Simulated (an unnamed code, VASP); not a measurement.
Two plane-wave programs on CuAu

```
Cu Au
1.0
     2.75800    0.00000    0.00000
     0.00000    2.75800    0.00000
     0.00000    0.00000    3.55990
Cu Au
1 1
Direct
  0.50000 0.50000 0.50000
  0.00000 0.00000 0.00000
```

Change from the starting cell: strain -0.015 along x and y, -0.030 along z, atoms carried along.

Alike in both runs: task single point; functional PBEsol; k mesh 18 × 18 × 14; occupations gaussian, width 0.15 eV; no spin polarisation.

```csv
,VASP,unnamed code
version,VASP 6.6.1,unnamed code
potentials or method,"VASP PAW PBE potentials, release 64 (Cu, Au)","scalar-relativistic, plane waves, PAW"
plane-wave cutoff (eV),520,420
valence electrons in the cell,22,38
```

```csv
,VASP,unnamed code,unnamed code less VASP
gap on the k mesh at the Fermi level (eV),none,none,-
pressure (GPa),10.0,9.5,-0.41
"traceless stress, the component that is largest in VASP (GPa)",-0.44,-0.49,-0.056
```

VASP's potentials were made for PBE, not for PBEsol. A gap of «none» marks a metal or a gap that the smearing closes. VASP's potentials hold 22 valence electrons a cell and the unnamed code's 38, so a difference there can come from the potentials and not from the codes.

Neither program's run includes spin-orbit coupling.

How long it took:

|  | VASP | unnamed code |
| --- | --- | --- |
| wall time | not given | 13 s |
| run on | 1 core | 1 thread |
| processor | AMD EPYC 9R45 (Zen 5) | Arm Neoverse V2 |
| launch command | `mpirun -np 1 vasp_std > vasp.out` | `dft run input.yaml --threads 1 --pin off --max-ram 2560MiB --backend cpu --events-out ev --progress --plain --runs-dir out` |

Each run was timed once on a shared host, so it is rough. A run may also have computed things that aren't shown. The unnamed code was a development build.
